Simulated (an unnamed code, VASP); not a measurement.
## Zr3Si2 in VASP and in the unnamed code

```
CELL_PARAMETERS angstrom
1.87159 1.08056 8.68284
-1.87159 1.08056 8.68284
0.00000 -2.16113 8.68284
ATOMIC_POSITIONS crystal
Zr 0.00000 0.00000 0.00000
Zr 0.21385 0.21385 0.21385
Zr 0.78615 0.78615 0.78615
Si 0.39460 0.39460 0.39460
Si 0.60540 0.60540 0.60540
```

Alike in both runs: functional PBE; k mesh 6 × 6 × 6; occupations gaussian, width 0.1 eV; no spin polarisation.

The unnamed code relaxed the structure, and its values are those at the end. VASP's run is a single point on that final structure, the one shown.

```csv
,VASP,unnamed code
version,VASP 6.6.1,unnamed code
potentials or method,"VASP PAW PBE potentials, release 64 (Zr_sv, Si)","scalar-relativistic, plane waves, PAW"
plane-wave cutoff (eV),500,420
valence electrons in the cell,44,44
```

```tsv
	VASP	unnamed code	unnamed code less VASP
gap on the k mesh at the Fermi level (eV)	none	none	-
pressure (GPa)	0.0	0.0	-0.06
rms of the force components (eV/Å)	0.005	0.004	-0.0009
```

A gap of «none» marks a metal or a gap that the smearing closes.

How long it took:

|  | VASP | unnamed code |
| --- | --- | --- |
| wall time | not given | 20 s |
| run on | 8 cores (one MPI rank each) | 1 thread |
| processor | Intel Xeon Platinum 8375C (Ice Lake) | Intel Xeon 6975P-C (Granite Rapids) |
| launch command | `mpirun -np 8 vasp_std > vasp.out` | `dft run input.yaml --threads 1 --pin off --max-ram 2560MiB --backend cpu --events-out ev --progress --plain --runs-dir out` |

Each time is that of a single run on a host shared with other jobs, which can slow it. The unnamed code's time covers its whole relaxation, of 8 steps. The unnamed code was a development build.
